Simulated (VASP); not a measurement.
A run of VASP 6.6.1 is set up as follows.

INCAR

```
PREC = Accurate
ENCUT = 520
EDIFF = 1E-7
ISMEAR = 0
SIGMA = 0.2
LREAL = False
LASPH = True
NELM = 80
ALGO = Normal
ISIF = 2
LWAVE = False
LCHARG = False
GGA = PE
NBANDS = 72
```

KPOINTS

```
regular mesh
0
Gamma
  6 6 2
```

File POSCAR:

```
Sn3SeS2
1.0
   -4.1741658000      0.0000000000      0.0000000000
    2.0870829000     -5.9631288000      0.0000000000
    0.0000000000      0.0000000000     12.5507606000
Sn Se S
6 2 4
Direct
    0.3728690000      0.7457380000      0.5759090000
    0.3728690000      0.7457380000      0.9240910000
    0.3654410000      0.7308820000      0.2500000000
    0.6345590000      0.2691180000      0.7500000000
    0.6271310000      0.2542620000      0.0759090000
    0.6271310000      0.2542620000      0.4240910000
    0.1354960000      0.2709920000      0.2500000000
    0.8645040000      0.7290080000      0.7500000000
    0.1550750000      0.3101500000      0.5854710000
    0.1550750000      0.3101500000      0.9145290000
    0.8449250000      0.6898500000      0.0854710000
    0.8449250000      0.6898500000      0.4145290000
```

Potentials or basis: VASP PAW PBE potentials, release 64 (Sn_d, Se, S).

Run with:

```sh
$ cat potpaw_PBE.64/Sn_d/POTCAR potpaw_PBE.64/Se/POTCAR potpaw_PBE.64/S/POTCAR > POTCAR
$ mpirun -np 1 vasp_std > vasp.out
```

(1) What does it give for the largest force?

(2) What does it give for the band gap on the k mesh?

Results:

(1) 0.030 eV/Å.

(2) 0.23 eV.

Caveat: semilocal functionals underestimate gaps, and a narrow one can read as zero; spin-orbit coupling is left out, which moves the levels of the heavy elements.

Time and hardware: the PBE single point behind this (12 atoms in its input) took 8.1 min (wall time) on one MPI rank of Intel Xeon Platinum 8559C (Emerald Rapids). The host was shared with other jobs, which can slow a run.
